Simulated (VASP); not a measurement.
Write the native input for VASP 6.6.1 that does the following.

```yaml
Task: single point
Functional: PBE
Potentials_or_basis: VASP PAW PBE potentials, release 64 (Cs_sv, La)
Cutoff: 520 eV
k_mesh: 6 × 6 × 6
Occupations: gaussian, width 0.1 eV
Spin: no spin polarisation
Dipole_correction: no
Further_INCAR_settings: ALGO = Normal; EDIFF = 1e-06; NBANDS = 52
```

The structure of CsLa3 lies in POSCAR:

```
CsLa3
1.0
    7.4541048340      0.0000000000      0.0000000000
   -3.7270524170      6.4554441487      0.0000000000
    0.0000000000      0.0000000000      6.8406505471
Cs La
2 6
Direct
    0.0000000000      0.0000000000      0.0000000000
    0.0000000000      0.0000000000      0.5000000000
    0.0000000000      0.4395326896      0.2500000000
    0.5604673104      0.0000000000      0.7500000000
    0.0000000000      0.5604673104      0.7500000000
    0.4395326896      0.0000000000      0.2500000000
    0.5604673104      0.5604673104      0.2500000000
    0.4395326896      0.4395326896      0.7500000000
```

These files were run (other wordings do the same):

INCAR

```
SYSTEM = CsLa3
PREC = Accurate
ENCUT = 520
EDIFF = 1E-6
ISMEAR = 0
SIGMA = 0.1
LREAL = .False.
LASPH = .True.
NELM = 100
ALGO = Normal
ISIF = 2
LWAVE = .False.
LCHARG = .False.
GGA = PE
NBANDS = 52
```

KPOINTS

```
Automatic mesh
0
Gamma
  6 6 6
  0 0 0
```

Potentials or basis: VASP PAW PBE potentials, release 64 (Cs_sv, La).

Launch:

```console
$ cat potpaw_PBE.64/Cs_sv/POTCAR potpaw_PBE.64/La/POTCAR > POTCAR
$ mpirun -np 1 vasp_std > vasp.out
```

It gave:

```json
{
  "Pressure": "0.1 GPa",
  "Largest force": "0.007 eV/Å",
  "Band gap on the k mesh": "zero (bands 42 and 43 overlap by 0.37 eV)"
}
```

Caveat: spin-orbit coupling is left out, which moves the levels of the heavy elements.

It took 8.3 min on 1 thread of Intel(R) Xeon(R) 6975P-C (Granite Rapids) (shared host), peak memory 0.66 GiB.
